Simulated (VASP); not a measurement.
# PbS (Fm-3m) in VASP: single point with PBE

Aim: the single point of PbS with PBE.

All numbers are computed with VASP 6.6.1; they aren't measurements. Logs are shortened: lines on timing, memory, paths and dates and some standing lists are left out, and cuts for length are marked.

### 1 The cell of the first run

Symmetry: Fm-3m, No. 225, cubic system. The conventional cell has a = 5.998 Å, b = 5.998 Å, c = 5.998 Å, α = 90.00°, β = 90.00°, γ = 90.00°. Within 3.9 Å of Pb (site symmetry m-3m) lie 6 S at 3.00 Å. Within 3.9 Å of S (site symmetry m-3m) lie 6 Pb at 3.00 Å.

### 2 Single point, PBE, non-collinear spin, zero start, spin-orbit coupling

File INCAR:

```
PREC     = Accurate       # precision mode
ENCUT    = 500            # plane-wave cutoff, eV
EDIFF    = 1E-6           # SCF threshold, eV
ISMEAR   = 0              # smearing method
SIGMA    = 0.1            # smearing width, eV
LREAL    = False          # projectors in reciprocal space
LASPH    = True           # aspherical terms in the spheres
NELM     = 200            # most SCF steps
ALGO     = Normal         # electronic algorithm
ISIF     = 2              # what is computed and relaxed
LWAVE    = False          # write WAVECAR
LCHARG   = True           # write CHGCAR
MAGMOM   = 0 0 0 0 0 0    # initial moments
LORBIT   = 11             # projections on sites
LSORBIT  = True           # spin-orbit coupling
GGA_COMPAT= False        
LORBMOM  = True         
GGA      = PE             # functional
LVHAR    = True         
NBANDS   = 32             # bands
```

File KPOINTS:

```
regular mesh
0
Gamma
  12 12 12
```

File POSCAR:

```
PbS
1.0
    0.0000000000      2.9989715644      2.9989715644
    2.9989715644      0.0000000000      2.9989715644
    2.9989715644      2.9989715644      0.0000000000
Pb S
1 1
Direct
    0.0000000000      0.0000000000      0.0000000000
    0.5000000000      0.5000000000      0.5000000000
```

Potentials or basis: VASP PAW PBE potentials, release 64 (Pb_d, S).

On the command line:

```console
$ cat potpaw_PBE.64/Pb_d/POTCAR potpaw_PBE.64/S/POTCAR > POTCAR
$ mpirun -np 1 vasp_ncl > vasp.out
```

OUTCAR:

```text
PREC = Accurate
   ENCUT = 500
   EDIFF = 1E-6
   ISMEAR = 0
   LREAL = False
   LASPH = True
   NELM = 200
   ISIF = 2
   LORBIT = 11
   LSORBIT = True
   GGA = PE

 ion  position               nearest neighbor table
   1  0.000  0.000  0.000-   2 3.00   2 3.00   2 3.00   2 3.00   2 3.00   2 3.00
   2  0.500  0.500  0.500-   1 3.00   1 3.00   1 3.00   1 3.00   1 3.00   1 3.00

  LATTYP: Found a face centered cubic cell.
 ALAT       =     5.9979431288

  Lattice vectors:

 A1 = (   0.0000000000,   2.9989715644,   2.9989715644)
 A2 = (   2.9989715644,   0.0000000000,   2.9989715644)
 A3 = (   2.9989715644,   2.9989715644,   0.0000000000)

Analysis of symmetry for initial positions (statically):
=====================================================================
 Subroutine PRICEL returns:
 Original cell was already a primitive cell.

 Routine SETGRP: Setting up the symmetry group for a
 face centered cubic supercell.

 Subroutine GETGRP returns: Found 48 space group operations
 (whereof 48 operations were pure point group operations)
 out of a pool of 48 trial point group operations.

The static configuration has the point symmetry O_h .

Analysis of symmetry for dynamics (positions and initial velocities):
=====================================================================
 Subroutine PRICEL returns:
 Original cell was already a primitive cell.

 Routine SETGRP: Setting up the symmetry group for a
 face centered cubic supercell.

 Subroutine GETGRP returns: Found 48 space group operations
 (whereof 48 operations were pure point group operations)
 out of a pool of 48 trial point group operations.

The dynamic configuration has the point symmetry O_h .

Analysis of structural, dynamic, and magnetic symmetry:
=====================================================================
 Subroutine PRICEL returns:
 Original cell was already a primitive cell.

 Routine SETGRP: Setting up the symmetry group for a
 face centered cubic supercell.

 Subroutine GETGRP returns: Found 48 space group operations
 (whereof 48 operations were pure point group operations)
 out of a pool of 48 trial point group operations.

The overall configuration has the point symmetry O_h .

 Subroutine INISYM returns: Found 48 space group operations
 (whereof 48 operations are pure point group operations),
 and found     1 'primitive' translations

----------------------------------------------------------------------------------------

                                     Primitive cell

  volume of cell :      53.9445

[... 1012 lines left out ...]
    total drift:                                0.000000     -0.000000     -0.000000

  FREE ENERGIE OF THE ION-ELECTRON SYSTEM (eV)
  ---------------------------------------------------
  free  energy   TOTEN  =        -9.1460938016 eV

  energy  without entropy=       -9.1459227789  energy(sigma->0) =       -9.14600829

 orbital moment (x)

 # of ion     p       d       tot
 ----------------------------------------
  1        -0.000  -0.000  -0.000
  2        -0.000   0.000  -0.000
 ----------------------------------------
           -0.000  -0.000  -0.000

 orbital moment (y)

 # of ion     p       d       tot
 ----------------------------------------
  1        -0.000   0.000  -0.000
  2        -0.000   0.000  -0.000
 ----------------------------------------
           -0.000   0.000  -0.000

 orbital moment (z)

 # of ion     p       d       tot
 ----------------------------------------
  1         0.000   0.000   0.000
  2         0.000   0.000   0.000
 ----------------------------------------
            0.000   0.000   0.000

 Spin-Orbit-Coupling matrix elements

 Ion:    1  E_soc:     -0.7854552
 l=   1
     0.0000000    -0.0642799    -0.0642799
    -0.0642799     0.0000000    -0.0642799
    -0.0642799    -0.0642799     0.0000000
 l=   2
     0.0000000    -0.0134284     0.0000000    -0.0134284    -0.0532008
    -0.0134284     0.0000000    -0.0399006    -0.0134284    -0.0133002
     0.0000000    -0.0399006     0.0000000    -0.0399006     0.0000000
    -0.0134284    -0.0134284    -0.0399006     0.0000000    -0.0133002
    -0.0532008    -0.0133002     0.0000000    -0.0133002     0.0000000
 l=   3
     0.0000000     0.0000000     0.0000000     0.0000000     0.0000000     0.0000000     0.0000000
     0.0000000     0.0000000     0.0000000     0.0000000     0.0000000     0.0000000     0.0000000
     0.0000000     0.0000000     0.0000000     0.0000000     0.0000000     0.0000000     0.0000000
     0.0000000     0.0000000     0.0000000     0.0000000     0.0000000     0.0000000     0.0000000
     0.0000000     0.0000000     0.0000000     0.0000000     0.0000000     0.0000000     0.0000000
     0.0000000     0.0000000     0.0000000     0.0000000     0.0000000     0.0000000     0.0000000
     0.0000000     0.0000000     0.0000000     0.0000000     0.0000000     0.0000000     0.0000000

 Ion:    2  E_soc:     -0.0041318
 l=   1
     0.0000000    -0.0006886    -0.0006886
    -0.0006886     0.0000000    -0.0006886
    -0.0006886    -0.0006886     0.0000000
 l=   2
     0.0000000     0.0000000     0.0000000     0.0000000     0.0000000
     0.0000000     0.0000000     0.0000000     0.0000000     0.0000000
     0.0000000     0.0000000     0.0000000     0.0000000     0.0000000
     0.0000000     0.0000000     0.0000000     0.0000000     0.0000000
     0.0000000     0.0000000     0.0000000     0.0000000     0.0000000
 l=   3
     0.0000000     0.0000000     0.0000000     0.0000000     0.0000000     0.0000000     0.0000000
     0.0000000     0.0000000     0.0000000     0.0000000     0.0000000     0.0000000     0.0000000
     0.0000000     0.0000000     0.0000000     0.0000000     0.0000000     0.0000000     0.0000000
     0.0000000     0.0000000     0.0000000     0.0000000     0.0000000     0.0000000     0.0000000
     0.0000000     0.0000000     0.0000000     0.0000000     0.0000000     0.0000000     0.0000000
     0.0000000     0.0000000     0.0000000     0.0000000     0.0000000     0.0000000     0.0000000
     0.0000000     0.0000000     0.0000000     0.0000000     0.0000000     0.0000000     0.0000000

 total charge

# of ion       s       p       d       tot
------------------------------------------
    1        1.481   0.508   9.845  11.833
    2        1.352   2.322   0.000   3.674
--------------------------------------------------
tot          2.833   2.829   9.845  15.507

 magnetization (x)

# of ion       s       p       d       tot
------------------------------------------
    1       -0.000  -0.000   0.000  -0.000
    2        0.000   0.000   0.000   0.000
--------------------------------------------------
tot         -0.000   0.000   0.000  -0.000

 magnetization (y)

# of ion       s       p       d       tot
------------------------------------------
    1        0.000   0.000   0.000   0.000
    2        0.000   0.000   0.000   0.000
--------------------------------------------------
tot          0.000   0.000   0.000   0.000

 magnetization (z)

# of ion       s       p       d       tot
------------------------------------------
    1        0.000   0.000  -0.000   0.000
    2       -0.000  -0.000   0.000  -0.000
--------------------------------------------------
tot         -0.000   0.000  -0.000   0.000
```

OSZICAR:

```text
N       E                     dE             d eps       ncg     rms          rms(c)
DAV:   1     0.208799742980E+03    0.20880E+03   -0.88856E+03  4608   0.129E+03
DAV:   2     0.136914497497E+02   -0.19511E+03   -0.18566E+03  4800   0.372E+02
DAV:   3    -0.854909076193E+01   -0.22241E+02   -0.21661E+02  6008   0.141E+02
DAV:   4    -0.955249626037E+01   -0.10034E+01   -0.10015E+01  5528   0.313E+01
DAV:   5    -0.960206800568E+01   -0.49572E-01   -0.49568E-01  7160   0.701E+00    0.432E+00
DAV:   6    -0.913279443632E+01    0.46927E+00   -0.11287E+00  6752   0.880E+00    0.279E+00
DAV:   7    -0.914254135265E+01   -0.97469E-02   -0.18377E-01  5624   0.229E+00    0.191E+00
DAV:   8    -0.914961045833E+01   -0.70691E-02   -0.36239E-02  6264   0.228E+00    0.909E-01
DAV:   9    -0.914601633246E+01    0.35941E-02   -0.77770E-03  6656   0.997E-01    0.284E-01
DAV:  10    -0.914594973328E+01    0.66599E-04   -0.17736E-03  6312   0.324E-01    0.625E-02
DAV:  11    -0.914608829110E+01   -0.13856E-03   -0.24096E-04  5568   0.996E-02    0.383E-02
DAV:  12    -0.914609365525E+01   -0.53641E-05   -0.21328E-05  5848   0.612E-02    0.134E-02
DAV:  13    -0.914609380161E+01   -0.14636E-06   -0.16993E-06  5144   0.133E-02
   1 F= -.91460938E+01 E0= -.91460083E+01  d E =-.171023E-03  mag=    -0.0000     0.0000     0.0000
```

Run time: 6.3 min. Hardware: 1 thread of Oxide Virtual Turin-like, shared host; peak memory 0.36 GiB.

Results:

```yaml
Free_energy: -9.1461 eV
Pressure: 0.0 GPa
Net_moment: 0.00 μB per cell
Valence_electrons_inside_the_program's_atomic_spheres: Pb 11.83; S 3.67
```

Moments on the atoms (μB; x, y, z):
```
Pb  0.00 0.00 0.00
S   0.00 0.00 0.00
```
